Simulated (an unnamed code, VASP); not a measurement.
## BaAlSiH in VASP and in the unnamed code

Contents of INCAR:

```
SYSTEM = BaAlSiH
PREC = Accurate ; ENCUT = 520
EDIFF = 1E-6 ; ISMEAR = 0
SIGMA = 0.05 ; LREAL = .FALSE.
LASPH = .TRUE. ; NELM = 100
ALGO = Normal ; ISIF = 2
LWAVE = .FALSE. ; LCHARG = .FALSE.
GGA = CA ; NBANDS = 17
```

KPOINTS

```
regular mesh
0
G
  9 9 6
  0 0 0
```

POSCAR

```
BaAlSiH
1.0
    4.3342275204      0.0000000000      0.0000000000
   -2.1671137602      3.7535511384      0.0000000000
    0.0000000000      0.0000000000      5.2625520000
Ba Al Si H
1 1 1 1
Direct
    1.0000000000      0.0000000000      0.0004360000
    0.6733270262      0.3466540523      0.4652480000
    0.3333333333      0.6666666667      0.5423070000
    0.6666666667      0.3333333333      0.1349100000
```

Input for the unnamed code:

```yaml
crystal:
  lattice:
    - [4.3342275204, 0.0, 0.0]
    - [-2.1671137602, 3.7535511384, 0.0]
    - [0.0, 0.0, 5.262552]
  atoms:
    - { symbol: Ba, position: [1.0, 0.0, 0.000436] }
    - { symbol: Al, position: [0.6733270262, 0.3466540523, 0.465248] }
    - { symbol: Si, position: [0.3333333333, 0.6666666667, 0.542307] }
    - { symbol: H, position: [0.6666666667, 0.3333333333, 0.13491] }
basis:
  ecutwfc: 420
kpoints:
  mp_grid: { grid: [9, 9, 6] }
hamiltonian:
  xc: lda
scf:
  occupations: { method: gaussian, width: 0.05 }
output:
  forces: true
  stress: true
  eigenvalues: true
```

Change from the starting cell: all Al atoms moved +0.050 Å, as atom 2 along Cartesian [0 1 0].

Alike in both runs: task single point; functional LDA; k mesh 9 × 9 × 6; occupations gaussian, width 0.05 eV; no spin polarisation.

```csv
,VASP,unnamed code
version,VASP 6.6.1,unnamed code
potentials or method,"VASP PAW LDA potentials, release 64 (Ba_sv, Al, Si, H), cutoff 520 eV","scalar-relativistic, plane waves, PAW"
valence electrons in the cell,18,18
```

The unnamed code gave:

- gap on the k mesh at the Fermi level (eV): 0.61
- least direct gap on the mesh (eV): 1.12
- pressure (GPa): -3.5
- traceless stress, the component that is largest in VASP (GPa): 0.08
- rms of the force components (eV/Å): 0.140

Q: Which values does VASP return?

A: gap on the k mesh at the Fermi level (eV): 0.58; least direct gap on the mesh (eV): 1.14; pressure (GPa): -3.1; traceless stress, the component that is largest in VASP (GPa): 0.09; rms of the force components (eV/Å): 0.139.

LDA's correlation is that of Perdew and Zunger in VASP and of Perdew and Wang (1992) in the unnamed code. Atom by atom the forces differ by 0.009 eV/Å (rms over components).

Spin-orbit coupling is off throughout.
